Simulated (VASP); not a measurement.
Here is a VASP 6.6.1 calculation.

File INCAR:

```
  PREC = Accurate
  ENCUT = 520
  EDIFF = 1E-6
  ISMEAR = 0
  SIGMA = 0.1
  LREAL = F
  LASPH = T
  NELM = 60
  ALGO = Normal
  ISIF = 2
  LWAVE = F
  LCHARG = T
  LDIPOL = T
  IDIPOL = 3
  DIPOL = 0.5 0.5 0.345
  GGA = PE
  LELF = T
  LVHAR = T
  LVACPOTAV = T
  NBANDS = 26
```

The input KPOINTS:

```
Automatic mesh
0
Gamma
  9 9 1
```

Contents of POSCAR:

```
Al4Cu2H
1.0
    4.0889418899      0.0000000000      0.0000000000
    2.0442840433      3.5412354524      0.0000000000
    0.0000000000      0.0000000000     20.3610078836
Al Cu H
4 2 1
Direct
    0.6667174561      0.6667174561      0.1964539291
    0.3334044385      0.3334044385      0.2784404877
    0.0000542489      0.0000542489      0.3605162434
    0.6667259434      0.6667259434      0.4351949537
    0.0000609473      0.0000609473      0.2374472084
    0.3333908767      0.3333908767      0.4027831442
    0.8889481657      1.5556148323      0.5049329075
```

Potentials or basis: VASP PAW PBE potentials, release 64 (Al, Cu, H).

Launch:

```console
$ cat potpaw_PBE.64/Al/POTCAR potpaw_PBE.64/Cu/POTCAR potpaw_PBE.64/H/POTCAR > POTCAR
$ mpirun -np 1 vasp_std > vasp.out
```

(1) Predict the band gap on the k mesh.

(2) Estimate the largest force.

## Answers

(1) zero (an odd number of electrons rules out a gap without spin polarisation).

(2) 0.728 eV/Å.

Cost: the PBE single point behind this (7 atoms in its input) took 7.9 min on one MPI rank of Intel Xeon Platinum 8488C (Sapphire Rapids). The host was shared, so the time is rough.
